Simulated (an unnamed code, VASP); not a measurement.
Two plane-wave programs on ScAl2

```
Sc Al
1.0
     0.00000    3.77765    3.77765
     3.77765    0.00000    3.77765
     3.77765    3.77765    0.00000
Sc Al
2 4
Direct
  0.50000 0.50000 0.50000
  0.75000 0.75000 0.75000
  0.12500 0.12500 0.12500
  0.62500 0.12500 0.12500
  0.12500 0.62500 0.12500
  0.12500 0.12500 0.62500
```

Alike in both runs: task single point; functional PBEsol; k mesh 10 × 10 × 10; occupations gaussian, width 0.1 eV; no spin polarisation.

|  | VASP | unnamed code |
| --- | --- | --- |
| version | VASP 6.6.1 | unnamed code |
| potentials or method | VASP PAW PBE potentials, release 64 (Sc_sv, Al) | scalar-relativistic, plane waves, PAW |
| plane-wave cutoff (eV) | 520 | 420 |
| valence electrons in the cell | 34 | 34 |

```tsv
	VASP	unnamed code	unnamed code less VASP
gap on the k mesh at the Fermi level (eV)	none	none	-
pressure (GPa)	-0.9	-1.0	-0.12
```

VASP's potentials were made for PBE, not for PBEsol. A gap of «none» marks a metal or a gap that the smearing closes.

How long it took:

- unnamed code: 16 s of wall time on 1 thread of an Intel Xeon at 2.5 GHz (Skylake/Cascade Lake), started by `dft run input.yaml --threads 1 --pin off --max-ram 2560MiB --backend cpu --events-out ev --progress --plain --runs-dir out`.

Each run was timed once on a host shared with other jobs, which can slow it. A run may also have computed things that aren't shown. The unnamed code was a development build. These times show the scale of the cost.
